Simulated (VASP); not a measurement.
# GaSb (I-4m2) in VASP: notebook, part 2 of 2

VASP 6.6.1. Earlier steps stand in the parts before.

### Step 3. Single point, r2SCAN

This run uses another cell than the first one, of 28.34 Å³/atom.

POSCAR reads:

```
GaSb
1.0
    3.0436690000      3.0436690000      0.0000000000
   -3.0436690000      3.0436690000      0.0000000000
    0.0000000000      0.0000000000      6.1191640000
Ga Sb
2 2
Direct
    0.0000000000      0.0000000000      0.0000000000
    0.5000000000      0.5000000000      0.5000000000
    0.5000000000      0.0000000000      0.2500000000
    0.0000000000      0.5000000000      0.7500000000
```

INCAR.step1 reads:

```
PREC = Accurate
ENCUT = 440
ISMEAR = -1
SIGMA = 0.05
LREAL = F
LASPH = T
NELM = 120
NBANDS = 26
GGA = PE
ALGO = Normal
EDIFF = 1E-5
LWAVE = T
LCHARG = F
GGA_COMPAT = F
```

INCAR.step2 reads:

```
PREC = Accurate
ENCUT = 440
EDIFF = 1E-6
ISMEAR = -1
SIGMA = 0.05
LREAL = F
LASPH = T
NELM = 120
ALGO = Normal
ISIF = 2
LWAVE = F
LCHARG = T
METAGGA = R2SCAN
LMIXTAU = T
LELF = T
LVHAR = T
NBANDS = 26
ISTART = 1
GGA_COMPAT = F
```

KPOINTS reads:

```
regular mesh
0
Gamma
  4 4 2
```

Potentials or basis: VASP PAW PBE potentials, release 64 (Ga_d, Sb).

Command:

```
> cat potpaw_PBE.64/Ga_d/POTCAR potpaw_PBE.64/Sb/POTCAR > POTCAR
> cp INCAR.step1 INCAR
> mpirun -np 1 vasp_std > vasp.out
> cp INCAR.step2 INCAR
> mpirun -np 1 vasp_std > vasp.out
```

OUTCAR:

```text
PREC = Accurate
   ENCUT = 440
   EDIFF = 1E-6
   ISMEAR = -1
   LREAL = F
   LASPH = T
   NELM = 120
   ISIF = 2
   METAGGA = R2SCAN
   ISTART = 1

 ion  position               nearest neighbor table
   1  0.000  0.000  0.000-   3 2.64   4 2.64   4 2.64   3 2.64
   2  0.500  0.500  0.500-   3 2.64   4 2.64   3 2.64   4 2.64
   3  0.500  0.000  0.250-   1 2.64   2 2.64   2 2.64   1 2.64
   4  0.000  0.500  0.750-   1 2.64   2 2.64   1 2.64   2 2.64

  LATTYP: Found a simple tetragonal cell.
 ALAT       =     4.3043979792
 C/A-ratio  =     1.4216073954

  Lattice vectors:

 A1 = (   3.0436690000,   3.0436690000,   0.0000000000)
 A2 = (  -3.0436690000,   3.0436690000,   0.0000000000)
 A3 = (   0.0000000000,   0.0000000000,   6.1191640000)

Analysis of symmetry for initial positions (statically):
=====================================================================
 Subroutine PRICEL returns following result:

  LATTYP: Found a body centered tetragonal cell.
 ALAT       =     4.3043979792
 C/A-ratio  =     1.4216073954

  Lattice vectors:

 A1 = (   3.0436690000,   0.0000000000,  -3.0595820000)
 A2 = (  -3.0436690000,   0.0000000000,  -3.0595820000)
 A3 = (   0.0000000000,   3.0436690000,   3.0595820000)

   2 primitive cells build up your supercell.

 Routine SETGRP: Setting up the symmetry group for a
 simple tetragonal supercell.

 Subroutine GETGRP returns: Found  8 space group operations
 (whereof  8 operations were pure point group operations)
 out of a pool of 16 trial point group operations.

The static configuration has the point symmetry D_2d.

Analysis of symmetry for dynamics (positions and initial velocities):
[... 121 lines left out ...]
   NUPDOWN=      -1.0000    fix difference up-down
   EMIN   =  10.00;   EMAX   =-10.00  energy-range for DOS
   EFERMI =   0.00;   METHOD = LEGACY
   ISMEAR =    -1;   SIGMA  =   0.05  broadening in eV -4-tet -1-fermi 0-gaus
   EFERMI_NEDOS =   21; number of points for ismear=-14 and -15
   IALGO  =     38    algorithm
   IMIX   =      4    mixing-type and parameters
     AMIX     =   0.40;   BMIX     =  1.00
     AMIX_MAG =   1.60;   BMIX_MAG =  1.00
  volume/ion in A,a.u.               =      28.34       191.27
  Fermi-wavevector in a.u.,A,eV,Ry     =   1.116872  2.110582 16.971945  1.247403
  Thomas-Fermi vector in A             =   2.253490
   LORBIT       =      0    0 simple, 1 ext, 2 COOP (PROOUT), +10 PAW based schemes
   METAGGA = R2SCAN    functional components
   LHFCALC =     F    Hartree Fock is set to
   AEXX    =    0.0000 exact exchange contribution
   IVDW    =     0    specifies the selected vdW correction
   LEPSILON=     F    determine dielectric tensor
   LRPA    =     F    only Hartree local field effects (RPA)
 non-spin polarized calculation
  energy-cutoff  :      440.00
  volume of cell :      113.37
 maximum number of plane-waves:      2405
 NGX is ok and might be reduce to    30

 number of electron      36.0000065 magnetization

 Free energy of the ion-electron system (eV)
  ---------------------------------------------------
  ext. energy  EPLUGINS =         0.00000000
  ---------------------------------------------------
  free energy    TOTEN  =       -75.04925116 eV

  energy without entropy =      -75.04885567  energy(sigma->0) =      -75.04905342

 E-fermi :   5.0882     XC(G=0):  -9.7597

 val. band max:        4.8107381187   @ k =   0.0000   0.0000   0.0000
 cond. band min:       5.3238087945   @ k =   0.0000   0.0000   0.0000
 fundamental gap:      0.5130706757
 Fermi energy:         5.0882043586

 k-point     1 :       0.0000    0.0000    0.0000
  band No.  band energies     occupation
      1     -10.7840      2.00000
      2     -10.7380      2.00000
      3     -10.7380      2.00000
      4     -10.7348      2.00000
      5     -10.7101      2.00000
      6     -10.7101      2.00000
[... 337 lines left out ...]
     25       9.8456      0.00000
     26       9.8456      0.00000

------------------------ aborting loop because EDIFF is reached ----------------------------------------

  FORCE on cell =-STRESS in cart. coord.  units (eV):
  Direction    XX          YY          ZZ          XY          YZ          ZX
  --------------------------------------------------------------------------------------
  -------------------------------------------------------------------------------------
  Total        1.0100532      1.0100532      0.1111470      0.0000000      0.0000000      0.0000000
  in kB       14.2737433     14.2737433      1.5706936      0.0000000      0.0000000      0.0000000
  external PRESSURE =      10.0393934 kB  Pullay stress =       0.0000000 kB

 VOLUME and BASIS-vectors are now :
 -----------------------------------------------------------------------------
  energy-cutoff  :      440.00
  volume of cell :      113.37
      direct lattice vectors                 reciprocal lattice vectors
     3.043669000  3.043669000  0.000000000     0.164275419  0.164275419  0.000000000
    -3.043669000  3.043669000  0.000000000    -0.164275419  0.164275419  0.000000000
     0.000000000  0.000000000  6.119164000     0.000000000  0.000000000  0.163421016

 POSITION                                       TOTAL-FORCE (eV/Angst)
 -----------------------------------------------------------------------------------
      0.00000      0.00000      0.00000         0.000000      0.000000      0.000000
      0.00000      3.04367      3.05958        -0.000000     -0.000000     -0.000000
      1.52183      1.52183      1.52979         0.000000      0.000000      0.000000
     -1.52183      1.52183      4.58937         0.000000      0.000000      0.000000
 -----------------------------------------------------------------------------------
    total drift:                               -0.000000      0.000000      0.000000

  FREE ENERGIE OF THE ION-ELECTRON SYSTEM (eV)
  ---------------------------------------------------
  free  energy   TOTEN  =       -75.0492511617 eV

  energy  without entropy=      -75.0488556691  energy(sigma->0) =      -75.04905342
```

OUTCAR.step1:

```text
PREC = Accurate
   ENCUT = 440
   ISMEAR = -1
   LREAL = F
   LASPH = T
[... 579 lines left out ...]
      0.00000      0.00000      0.00000         0.000000      0.000000     -0.000000
      0.00000      3.04367      3.05958        -0.000000      0.000000      0.000000
      1.52183      1.52183      1.52979        -0.000000     -0.000000     -0.000000
     -1.52183      1.52183      4.58937        -0.000000     -0.000000      0.000000
 -----------------------------------------------------------------------------------
    total drift:                               -0.000000      0.000000      0.000000

  FREE ENERGIE OF THE ION-ELECTRON SYSTEM (eV)
  ---------------------------------------------------
  free  energy   TOTEN  =       -14.5198700537 eV

  energy  without entropy=      -14.5137250483  energy(sigma->0) =      -14.51679755
```

Run time: 96 s. Hardware: 1 thread of Intel Xeon 8481C, shared host; peak memory 0.2 GiB.

What came out:

| Item | Value |
| --- | --- |
| Free energy | -75.0493 eV |
| Pressure | 1.0 GPa |
| Band gap on the k mesh | 0.51 eV |

Caveat: the k points lie up to 0.51 Å⁻¹ apart; semilocal functionals underestimate gaps, and a narrow one can read as zero; the PAW data sets were made with another functional, which shifts forces and pressure a little; spin-orbit coupling is left out, which moves the levels of the heavy elements.

The gap in the log of VASP goes by the Fermi energy; the results here count the filled bands.